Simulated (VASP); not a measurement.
# Zn in VASP: single point with r2SCAN

Aim: the single point of Zn with r2SCAN.

All numbers are computed with VASP 6.6.1; they aren't measurements. Logs are shortened: lines on timing, memory, paths and dates and some standing lists are left out, and cuts for length are marked.

## 1. The cell of the first run

The typed cell holds 2 atoms: a = 2.961 Å, b = 2.961 Å, c = 5.219 Å, α = 104.17°, β = 104.17°, γ = 124.63°.

## 2. Single point, r2SCAN (15.99 Å³/atom)

Input file POSCAR:

```
Zn
1.0
   -2.0187165671      1.6890644292      1.3555725579
    1.6890644292     -2.0187165671      1.3555725579
    3.4205141390      3.4205141390     -1.9593310523
Zn
2
Direct
    0.9496996301      0.0503003699      1.0000000000
    0.8003003699      0.1996996301      0.5000000000
```

Input file INCAR.step1:

```
ALGO = Normal
EDIFF = 1E-5
ENCUT = 550
GGA = PE
GGA_COMPAT = F
ISMEAR = -1
LASPH = T
LCHARG = F
LREAL = F
LWAVE = T
NBANDS = 19
NELM = 120
PREC = Accurate
SIGMA = 0.1
```

Input file INCAR.step2:

```
ALGO = Normal
EDIFF = 1E-6
ENCUT = 550
GGA_COMPAT = F
ISIF = 2
ISMEAR = -1
ISTART = 1
LASPH = T
LCHARG = F
LMIXTAU = T
LREAL = F
LWAVE = F
METAGGA = R2SCAN
NBANDS = 19
NELM = 120
PREC = Accurate
SIGMA = 0.1
```

Input file KPOINTS:

```
k-points
0
Gamma
  17 17 8
```

Potentials or basis: VASP PAW PBE potentials, release 64 (Zn).

Launch:

```console
> cat potpaw_PBE.64/Zn/POTCAR > POTCAR
> cp INCAR.step1 INCAR
> mpirun -np 1 vasp_std > vasp.out
> cp INCAR.step2 INCAR
> mpirun -np 1 vasp_std > vasp.out
```

OUTCAR:

```text
EDIFF = 1E-6
   ENCUT = 550
   ISIF = 2
   ISMEAR = -1
   ISTART = 1
   LASPH = T
   LREAL = F
   METAGGA = R2SCAN
   NELM = 120
   PREC = Accurate

 ion  position               nearest neighbor table
   1  0.950  0.050  0.000-   2 2.72   2 2.72   2 2.72   2 2.72   2 2.88   2 2.88
   2  0.800  0.200  0.500-   1 2.72   1 2.72   1 2.72   1 2.72   1 2.88   1 2.88

  Warning from LATTYP: Got some problem with cell dimensions!
  Tried to take original basis but could not verify dimensions!
  LATTYP: Found a base centered monoclinic cell.
 ALAT       =     2.7509360049
 B/A-ratio  =     1.9061127420
 C/A-ratio  =     1.6122955514
 COS(beta)  =    -0.0000375774

  Lattice vectors:

 A1 = (   2.0187165671,  -1.6890644292,  -1.3555725579)
 A2 = (  -1.6890644292,   2.0187165671,  -1.3555725579)
 A3 = (   3.0908620011,   3.0908620011,   0.7518140635)

Analysis of symmetry for initial positions (statically):
=====================================================================
 Subroutine PRICEL returns:
 Original cell was already a primitive cell.

 Routine SETGRP: Setting up the symmetry group for a
 base centered monoclinic supercell.

 Subroutine GETGRP returns: Found  4 space group operations
 (whereof  2 operations were pure point group operations)
 out of a pool of  4 trial point group operations.

The static configuration has the point symmetry C_2 .
 The point group associated with its full space group is C_2h.

Analysis of symmetry for dynamics (positions and initial velocities):
=====================================================================
 Subroutine PRICEL returns:
 Original cell was already a primitive cell.

 Routine SETGRP: Setting up the symmetry group for a
 base centered monoclinic supercell.

 Subroutine GETGRP returns: Found  4 space group operations
 (whereof  2 operations were pure point group operations)
 out of a pool of  4 trial point group operations.

The dynamic configuration has the point symmetry C_2 .
 The point group associated with its full space group is C_2h.

 Subroutine INISYM returns: Found  4 space group operations
 (whereof  2 operations are pure point group operations),
 and found     1 'primitive' translations

----------------------------------------------------------------------------------------

                                     Primitive cell

  volume of cell :      31.9893

  direct lattice vectors                    reciprocal lattice vectors
    -2.018716567  1.689064429  1.355572558    -0.021301532  0.248401560  0.396461260
     1.689064429 -2.018716567  1.355572558     0.248401560 -0.021301532  0.396461260
     3.420514139  3.420514139 -1.959331052     0.157120241  0.157120241  0.038208964

  length of vectors
     2.960697922  2.960697922  5.219081540     0.468336013  0.468336013  0.225462780

  position of ions in fractional coordinates (direct lattice)
     0.949699630  0.050300370  0.000000000
     0.800300370  0.199699630  0.500000000

  ion indices of the primitive-cell ions
   primitive index   ion index
                 1           1
                 2           2

----------------------------------------------------------------------------------------

 KPOINTS: k-points

Automatic generation of k-mesh.
 Grid dimensions read from file:
 generate k-points for:   17   17    8

 Generating k-lattice:

  Cartesian coordinates                     Fractional coordinates (reciprocal lattice)
    -0.001253031  0.014611856  0.023321251     0.058823529 -0.000000000  0.000000000
     0.014611856 -0.001253031  0.023321251    -0.000000000  0.058823529  0.000000000
     0.019640030  0.019640030  0.004776121     0.000000000  0.000000000  0.125000000

  Length of vectors
     0.027549177  0.027549177  0.028182847

  Shift w.r.t. Gamma in fractional coordinates (k-lattice)
     0.000000000  0.000000000  0.000000000

 Subroutine IBZKPT returns following result:
 ===========================================

 Found    621 irreducible k-points:

 Following reciprocal coordinates:
            Coordinates               Weight
  0.000000  0.000000  0.000000      1.000000
  0.058824  0.000000  0.000000      4.000000
  0.117647  0.000000  0.000000      4.000000
  0.176471  0.000000  0.000000      4.000000
  0.235294  0.000000  0.000000      4.000000
  0.294118  0.000000  0.000000      4.000000
[... 16 lines left out ...]
 -0.176471  0.058824  0.000000      4.000000
 -0.117647  0.058824  0.000000      4.000000
 [... further k-points ...]
   k-points           NKPTS =    621   k-points in BZ     NKDIM =    621   number of bands    NBANDS=     19
   number of dos      NEDOS =    301   number of ions     NIONS =      2
   total plane-waves  NPLWV =  23040
   dimension x,y,z NGX =    24 NGY =   24 NGZ =   40
   dimension x,y,z NGXF=    48 NGYF=   48 NGZF=   80
   ions per type =               2
   NGX,Y,Z   is equivalent  to a cutoff of  13.48, 13.48, 12.74 a.u.
   NGXF,Y,Z  is equivalent  to a cutoff of  26.95, 26.95, 25.48 a.u.
 SYSTEM =  unknown system
   PREC   = accura    normal or accurate (medium, high low for compatibility)
   ISTART =      1    job   : 0-new  1-cont  2-samecut
   ICHARG =      0    charge: 1-file 2-atom 10-const
   ISPIN  =      1    spin polarized calculation?
   LNONCOLLINEAR =      F non collinear calculations
   LSORBIT =      F    spin-orbit coupling
   LASPH  =      T    aspherical Exc in radial PAW
   ENCUT  =  550.0 eV  40.42 Ry    6.36 a.u.   5.66  5.66  9.98*2*pi/ulx,y,z
   NELM   =    120;   NELMIN=  2; NELMDL=  0     # of ELM steps
   EDIFF  = 0.1E-05   stopping-criterion for ELM
   LREAL  =      F    real-space projection
   EDIFFG = 0.1E-04   stopping-criterion for IOM
   NSW    =      0    number of steps for IOM
   IBRION =     -1    ionic relax: 0-MD 1-quasi-New 2-CG
   NFREE  =      0    steps in history (QN), initial steepest desc. (CG)
   ISIF   =      2    stress and relaxation
   ISYM   =      2    0-nonsym 1-usesym 2-fastsym
   POTIM  = 0.5000    time-step for ionic-motion
   TEBEG  =    0.0;   TEEND  =   0.0 temperature during run
   PSTRESS=    0.0 pullay stress
   NELECT =      24.0000    total number of electrons
   NUPDOWN=      -1.0000    fix difference up-down
   EMIN   =  10.00;   EMAX   =-10.00  energy-range for DOS
   EFERMI =   0.00;   METHOD = LEGACY
   ISMEAR =    -1;   SIGMA  =   0.10  broadening in eV -4-tet -1-fermi 0-gaus
   EFERMI_NEDOS =   21; number of points for ismear=-14 and -15
   IALGO  =     38    algorithm
   IMIX   =      4    mixing-type and parameters
     AMIX     =   0.40;   BMIX     =  1.00
     AMIX_MAG =   1.60;   BMIX_MAG =  1.00
  volume/ion in A,a.u.               =      15.99       107.94
  Fermi-wavevector in a.u.,A,eV,Ry     =   1.487569  2.811097 30.107794  2.212860
  Thomas-Fermi vector in A             =   2.600713
   LORBIT       =      0    0 simple, 1 ext, 2 COOP (PROOUT), +10 PAW based schemes
   METAGGA = R2SCAN    functional components
   LHFCALC =     F    Hartree Fock is set to
   AEXX    =    0.0000 exact exchange contribution
   IVDW    =     0    specifies the selected vdW correction
   LEPSILON=     F    determine dielectric tensor
   LRPA    =     F    only Hartree local field effects (RPA)
 non-spin polarized calculation
  energy-cutoff  :      550.00
  volume of cell :       31.99
 maximum number of plane-waves:       949
   NGX = 11   NGY = 11   NGZ = 19

 number of electron      24.0000008 magnetization

 Free energy of the ion-electron system (eV)
  ---------------------------------------------------
  ext. energy  EPLUGINS =         0.00000000
  ---------------------------------------------------
  free energy    TOTEN  =       -17.68515069 eV

  energy without entropy =      -17.66931510  energy(sigma->0) =      -17.67723289

 E-fermi :   2.7122     XC(G=0): -12.3451

 val. band max:        2.7059458635   @ k =   0.2941   0.2353   0.2500
 cond. band min:       2.7242023959   @ k =  -0.4706   0.1765   0.1250
 fundamental gap:      0.0182565325
 Fermi energy:         2.7121627737

 k-point     1 :       0.0000    0.0000    0.0000
  band No.  band energies     occupation
      1      -7.8232      2.00000
      2      -5.8987      2.00000
      3      -5.3354      2.00000
      4      -5.2484      2.00000
      5      -5.1701      2.00000
      6      -5.0938      2.00000
[... 11 lines left out ...]
     18      20.4544      0.00000
     19      21.5862      0.00000

 k-point     2 :       0.0588    0.0000    0.0000
  band No.  band energies     occupation
      1      -7.6993      2.00000
      2      -5.8683      2.00000
      3      -5.3320      2.00000
      4      -5.2399      2.00000
      5      -5.1772      2.00000
      6      -5.1234      2.00000
[... 11 lines left out ...]
     18      21.9290      0.00000
     19      22.4003      0.00000

 k-point     3 :       0.1176    0.0000    0.0000
  band No.  band energies     occupation
      1      -7.3342      2.00000
      2      -5.7825      2.00000
      3      -5.3317      2.00000
      4      -5.2300      2.00000
      5      -5.1808      2.00000
      6      -5.1646      2.00000
[... 11 lines left out ...]
     18      20.0613      0.00000
     19      21.1793      0.00000

 k-point     4 :       0.1765    0.0000    0.0000
  band No.  band energies     occupation
      1      -6.7594      2.00000
      2      -5.6661      2.00000
      3      -5.3400      2.00000
      4      -5.2392      2.00000
      5      -5.2133      2.00000
      6      -5.1846      2.00000
[... 11 lines left out ...]
     18      17.9352      0.00000
     19      20.2504      0.00000

 k-point     5 :       0.2353    0.0000    0.0000
  band No.  band energies     occupation
      1      -6.1239      2.00000
      2      -5.5818      2.00000
      3      -5.3513      2.00000
      4      -5.2678      2.00000
      5      -5.2248      2.00000
      6      -5.2118      2.00000
[... 11 lines left out ...]
     18      16.6465      0.00000
     19      18.9248      0.00000
[... 334 lines left out ...]
      2      -5.5756      2.00000
      3      -5.4012      2.00000
      4      -5.3034      2.00000
      5      -5.2274      2.00000
      6      -5.1870      2.00000
[... 11 lines left out ...]
     18      16.9338      0.00000
     19      18.9472      0.00000

 k-point    22 :      -0.2353    0.0588    0.0000
  band No.  band energies     occupation
      1      -6.4963      2.00000
      2      -5.6336      2.00000
      3      -5.3891      2.00000
      4      -5.2977      2.00000
      5      -5.2008      2.00000
      6      -5.1674      2.00000
[... 11 lines left out ...]
     18      17.6806      0.00000
     19      20.0146      0.00000

 k-point    23 :      -0.1765    0.0588    0.0000
  band No.  band energies     occupation
      1      -7.1089      2.00000
      2      -5.7450      2.00000
      3      -5.3760      2.00000
      4      -5.2439      2.00000
      5      -5.1703      2.00000
      6      -5.1651      2.00000
[... 11 lines left out ...]
     18      19.1042      0.00000
     19      20.7277      0.00000

 k-point    24 :      -0.1176    0.0588    0.0000
  band No.  band energies     occupation
      1      -7.5429      2.00000
      2      -5.8391      2.00000
      3      -5.3577      2.00000
      4      -5.2379      2.00000
      5      -5.1524      2.00000
      6      -5.1293      2.00000
[... 11 lines left out ...]
     18      20.6089      0.00000
     19      21.2515      0.00000

 [... further k-points ...]
[... 5 lines left out ...]
  --------------------------------------------------------------------------------------
  -------------------------------------------------------------------------------------
  Total       -1.4582883     -1.4582883     -1.5103917     -0.0897323     -0.0477316     -0.0477316
  in kB      -73.0380686    -73.0380686    -75.6476542     -4.4942214     -2.3906260     -2.3906255
  external PRESSURE =     -73.9079305 kB  Pullay stress =       0.0000000 kB

 VOLUME and BASIS-vectors are now :
 -----------------------------------------------------------------------------
  energy-cutoff  :      550.00
  volume of cell :       31.99
      direct lattice vectors                 reciprocal lattice vectors
    -2.018716567  1.689064429  1.355572558    -0.021301532  0.248401560  0.396461260
     1.689064429 -2.018716567  1.355572558     0.248401560 -0.021301532  0.396461260
     3.420514139  3.420514139 -1.959331052     0.157120241  0.157120241  0.038208964

 POSITION                                       TOTAL-FORCE (eV/Angst)
 -----------------------------------------------------------------------------------
     -1.83221      1.50256      1.35557         0.033330     -0.033330     -0.000000
      0.43198      2.65888      0.37591        -0.033330      0.033330      0.000000
 -----------------------------------------------------------------------------------
    total drift:                                0.000000     -0.000000      0.000000

  FREE ENERGIE OF THE ION-ELECTRON SYSTEM (eV)
  ---------------------------------------------------
  free  energy   TOTEN  =       -17.6851506927 eV

  energy  without entropy=      -17.6693150957  energy(sigma->0) =      -17.67723289
```

It took 25 min on 1 thread of Intel Xeon 8259CL, shared host; peak memory 0.43 GiB.

Results:

```
Free energy            : -17.6852 eV
Pressure               : -7.4 GPa
Largest force          : 0.047 eV/Å
Band gap on the k mesh : zero (bands 12 and 13 overlap by 2.65 eV)
```

Forces in eV/Å, atoms in the order of the input:
```
Zn   0.033 -0.033  0.000
Zn  -0.033  0.033  0.000
```

Levels at points of the mesh, in eV from the Fermi level:
| k point | band 8 | band 9 | band 10 | band 11 | band 12 | band 13 | band 14 | band 15 | band 16 | band 17 |
| --- | --- | --- | --- | --- | --- | --- | --- | --- | --- | --- |
| (0.00, 0.00, 0.00) | -7.78 | -7.70 | -7.47 | -7.31 | -2.58 | -0.68 | 12.57 | 13.76 | 15.00 | 17.61 |
| (0.00, 0.00, 0.50) | -7.72 | -7.48 | -7.48 | -7.45 | -7.45 | 8.72 | 8.72 | 13.87 | 13.87 | 16.98 |

Caveat: the cell stands under tension; the PAW data sets were made with another functional, which shifts forces and pressure a little.
